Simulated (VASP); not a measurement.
**Ti2Al5Ni3: relaxation of cell and atoms with PBE**

Ti2Al5Ni3:

```
CELL_PARAMETERS angstrom
2.83488 0.00000 0.00000
0.00000 2.83488 0.00000
0.00000 0.00000 17.10097
ATOMIC_POSITIONS crystal
Ti 0.50000 0.50000 0.38038
Ti 0.50000 0.50000 0.61962
Al 0.00000 0.00000 0.91167
Al 0.00000 0.00000 0.08833
Al 0.00000 0.00000 0.26373
Al 0.00000 0.00000 0.50000
Al 0.00000 0.00000 0.73627
Ni 0.50000 0.50000 0.00000
Ni 0.50000 0.50000 0.17561
Ni 0.50000 0.50000 0.82439
```

```json
{
 "Program": "VASP 6.6.1",
 "Task": "relaxation of cell and atoms",
 "Functional": "PBE",
 "Potentials or basis": "VASP PAW PBE potentials, release 64 (Ti_sv, Al, Ni)",
 "Cutoff": "550 eV",
 "k mesh": "14 × 14 × 4",
 "Occupations": "gaussian, width 0.1 eV",
 "Spin": "no spin polarisation",
 "Dipole correction": "no",
 "Second try": "timeout",
 "Further INCAR settings": "ALGO = Normal; EDIFF = 1e-07; IBRION = 2; EDIFFG = -0.01; NSW = 100; ISIF = 3"
}
```

| Quantity | Value |
| --- | --- |
| Relaxed volume | 13.76 Å³/atom |
| Relaxed cell | a = 2.858 Å, b = 2.858 Å, c = 16.838 Å, α = 90.00°, β = 90.00°, γ = 90.00° |
| Space group after relaxing (to 0.1 Å) | P4/mmm (No. 123) |
| Energy gained by relaxing | 1.5 meV/atom |
| Ionic steps | 10 |
| Pressure after relaxing | 0.0 GPa |
| Largest force after relaxing | 0.010 eV/Å |
| Band gap on the k mesh | zero (an odd number of electrons rules out a gap without spin polarisation) |

Forces on the atoms (eV/Å):
```
Ti   0.000  0.000  0.001
Ti   0.000  0.000 -0.001
Al   0.000  0.000 -0.010
Al   0.000  0.000  0.010
Al   0.000  0.000 -0.009
Al   0.000  0.000  0.000
Al   0.000  0.000  0.009
Ni   0.000  0.000  0.000
Ni   0.000  0.000 -0.008
Ni   0.000  0.000  0.008
```

Step by step:
```
step  energy change (eV)  largest force (eV/Å)  pressure (GPa)  volume (Å³)
   1              0.0000                0.1316            0.14       137.43
   2             -0.0069                0.0782           -0.16       137.67
   3             -0.0117                0.0790           -0.56       138.08
   4             -0.0126                0.0568            0.58       136.95
   5             -0.0134                0.0662            0.11       137.40
   6             -0.0142                0.0317            0.06       137.46
   7             -0.0144                0.0295            0.01       137.51
   8             -0.0145                0.0264           -0.03       137.55
   9             -0.0148                0.0170           -0.13       137.68
  10             -0.0149                0.0097            0.00       137.56
```

Final structure:
```
Ti Al Ni
1.0
     2.85823    0.00000    0.00000
     0.00000    2.85823    0.00000
     0.00000    0.00000   16.83787
Ti Al Ni
2 5 3
Direct
  0.50000 0.50000 0.38081
  0.50000 0.50000 0.61919
  0.00000 0.00000 0.91258
  0.00000 0.00000 0.08742
  0.00000 0.00000 0.26241
  0.00000 0.00000 0.50000
  0.00000 0.00000 0.73759
  0.50000 0.50000 0.00000
  0.50000 0.50000 0.17454
  0.50000 0.50000 0.82546
```

Levels at points of the mesh, in eV from the Fermi level:
```
           k point  band 32  band 33  band 34  band 35  band 36  band 37
(0.00, 0.00, 0.00)    -0.68    -0.55    -0.30     0.60     1.20     1.76
(0.50, 0.00, 0.00)    -1.38    -0.91    -0.88    -0.56    -0.50    -0.30
(0.50, 0.50, 0.00)    -0.05     0.12     0.12     0.20     0.20     0.82
(0.00, 0.00, 0.50)    -0.71    -0.68     0.04     0.43     1.24     1.76
(0.50, 0.00, 0.50)    -1.38    -1.11    -0.66    -0.61    -0.50    -0.30
(0.50, 0.50, 0.50)    -0.53    -0.53    -0.08     0.84     1.01     1.01
```

Run time: 21 min on 8 MPI ranks on Intel(R) Xeon(R) Platinum 8259CL CPU @ 2.50GHz (Skylake/Cascade Lake) (shared host), peak memory 0.74 GiB a rank.

Spin polarisation is off, so any magnetic state and its effect on volume and gap are missing.
